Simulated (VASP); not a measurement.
In, 2 atoms in the cell. The structure is hexagonal, space group P6_3/mmc (No. 194). Conventional cell: a = 4.311 Å, b = 4.311 Å, c = 7.089 Å, α = 90.00°, β = 90.00°, γ = 120.00°. In (site symmetry -6m2) has 12 In at 4.31 to 4.33 Å within 5.7 Å. 

| Property | Result |
| --- | --- |
| Program | VASP 6.6.1 |
| Task | single point |
| Functional | LDA |
| Potentials or basis | VASP PAW LDA potentials, release 64 (In_d) |
| Cutoff | 500 eV |
| k mesh | 5 × 5 × 3 |
| Occupations | fermi-dirac, width 0.15 eV |
| Spin | no spin polarisation |
| Dipole correction | no |
| Further INCAR settings | ALGO = Normal; EDIFF = 1e-06; NBANDS = 20 |

Potentials or basis: VASP PAW LDA potentials, release 64 (In_d).

Launch:

```sh
$ cat potpaw_LDA.64/In_d/POTCAR > POTCAR
$ mpirun -np 1 vasp_std > vasp.out
```

Hardware: 1 thread of Intel(R) Xeon(R) Platinum 8488C (Sapphire Rapids), with other jobs on the host.

Q: Estimate the wall time of this run.

A: Run time: 18 s on 1 thread of Intel(R) Xeon(R) Platinum 8488C (Sapphire Rapids), with other jobs on the host, peak memory 0.18 GiB. Counts: scf iterations 11, k points 10.
